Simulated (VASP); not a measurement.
Bi, 2 atoms in the cell. It takes space group R-3m (No. 166, trigonal). The conventional cell has a = 4.535 Å, b = 4.535 Å, c = 11.814 Å, α = 90.00°, β = 90.00°, γ = 120.00°. Bi (site symmetry 3m) has 6 Bi at 3.06 to 3.52 Å within 4.0 Å. 

| Quantity | Value |
| --- | --- |
| Program | VASP 6.6.1 |
| Task | vibrations by perturbation theory |
| Functional | PBEsol |
| Potentials or basis | VASP PAW PBE potentials, release 64 (Bi_d) |
| Cutoff | 500 eV |
| k mesh | 6 × 6 × 6 |
| Occupations | fermi-dirac, width 0.05 eV |
| Spin | no spin polarisation |
| Dipole correction | no |
| Further INCAR settings | ALGO = Normal; EDIFF = 1e-08; NBANDS = 22; IBRION = 8; NSW = 1 |

Potentials or basis: VASP PAW PBE potentials, release 64 (Bi_d).

Launch:

```console
$ cat potpaw_PBE.64/Bi_d/POTCAR > POTCAR
$ mpirun -np 1 vasp_std > vasp.out
```

Hardware: 1 thread of Intel(R) Xeon(R) 6975P-C (Granite Rapids), on a shared host.

Problem. How long does it take, and how much memory?

Solution. Wall time 3.1 min on 1 thread of Intel(R) Xeon(R) 6975P-C (Granite Rapids) (shared host), peak memory 0.45 GiB. Counts: scf iterations 44, k points 32.
